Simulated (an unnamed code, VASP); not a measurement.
## Two plane-wave programs on WS2

```
W S
1.0
     3.27572    0.00000    0.00000
    -1.63786    2.75423    0.00000
     0.00000    0.00000   30.83257
W S
1 2
Direct
  0.33230 0.66459 0.29190
  0.66718 0.33437 0.34196
  0.66718 0.33437 0.24184
```

Change from the starting cell: uniaxial_x strain +3.0%.

Alike in both runs: task single point; functional HSE06; k mesh 6 × 6 × 1; no spin polarisation.

|  | VASP | unnamed code |
| --- | --- | --- |
| version | VASP 6.6.1 | unnamed code |
| potentials or method | VASP PAW PBE potentials, release 64 (W_sv, S) | plane waves, PAW |
| plane-wave cutoff (eV) | 520 | 420 |
| occupations | gaussian, width 0.01 eV | fixed |
| valence electrons in the cell | 26 | 26 |

The unnamed code gave:

- gap on the k mesh at the Fermi level (eV): 1.90
- rms of the force components (eV/Å): 0.090

Question: Which values does VASP return?

Answer: gap on the k mesh at the Fermi level (eV): 1.92; rms of the force components (eV/Å): 0.116.

Atom by atom the forces differ by 0.026 eV/Å (rms over components). The unnamed code's warnings: stress exchange threshold loose, stress scf threshold loose.

Spin-orbit coupling is off throughout.

Cost of the runs:

|  | VASP | unnamed code |
| --- | --- | --- |
| wall time | not given | 26 s |
| run on | 1 core | 2 threads |
| processor | Intel Xeon 6975P-C (Granite Rapids) | AMD EPYC 7R13 (Zen 3) |
| GPUs | none | 1 NVIDIA H100 GPU |
| launch command | `mpirun -np 1 vasp_std > vasp.out` | not recorded |

Each time is that of a single run on a shared host, so it is rough. A run may also have computed things that aren't shown. The unnamed code was a development build.
